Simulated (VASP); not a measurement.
GaH:

```
Ga H
1.0
     3.27323    0.00000    0.00000
     0.00000    3.27323    0.00000
     0.00000    0.00000    3.27323
Ga H
1 1
Direct
  0.50000 0.50000 0.50000
  0.00000 0.00000 0.00000
```

The cell was generated, and may not be a known phase.

- Program: VASP 6.6.1
- Task: relaxation of cell and atoms
- Functional: PBE
- Potentials or basis: VASP PAW PBE potentials, release 64 (Ga_d, H)
- Cutoff: 500 eV
- k mesh: 4 × 4 × 4
- Occupations: gaussian, width 0.15 eV
- Spin: no spin polarisation

At the start: pressure -4.9 GPa; volume 17.53 Å³/atom.

Problem. How do energy, volume and symmetry change on relaxing?

Solution. Over 3 steps the energy falls by 120.1 meV/atom and the volume is 12.62 Å³/atom (-28.0 %); space group Pm-3m (No. 221, to 0.1 Å) before and after.

Step by step:
```
step  energy change (eV)  largest force (eV/Å)  pressure (GPa)  volume (Å³)
   1              0.0000                0.0000           -4.92        35.07
   2             -0.0749                0.0000           -4.17        32.41
   3             -0.2402                0.0000           -0.12        25.23
```

Final structure:
```xyz
2
Lattice="2.9331 0.0000 0.0000 0.0000 2.9331 0.0000 0.0000 0.0000 2.9331" Properties=species:S:1:pos:R:3 pbc="T T T"
Ga    1.4665    1.4665    1.4665
H     0.0000    0.0000    0.0000
```

Caveat: the k points lie up to 0.54 Å⁻¹ apart in the final cell, too coarse for converged energies and pressures of a metal; the volume moved by over 15 % at a fixed basis, so the end points are rough.

The PBE cell relaxation behind this (2 atoms in its input) took 20 s on one MPI rank of Intel Xeon 8259CL. The command was `mpirun -np 1 vasp_std > vasp.out`. The host was shared, so the time is rough.
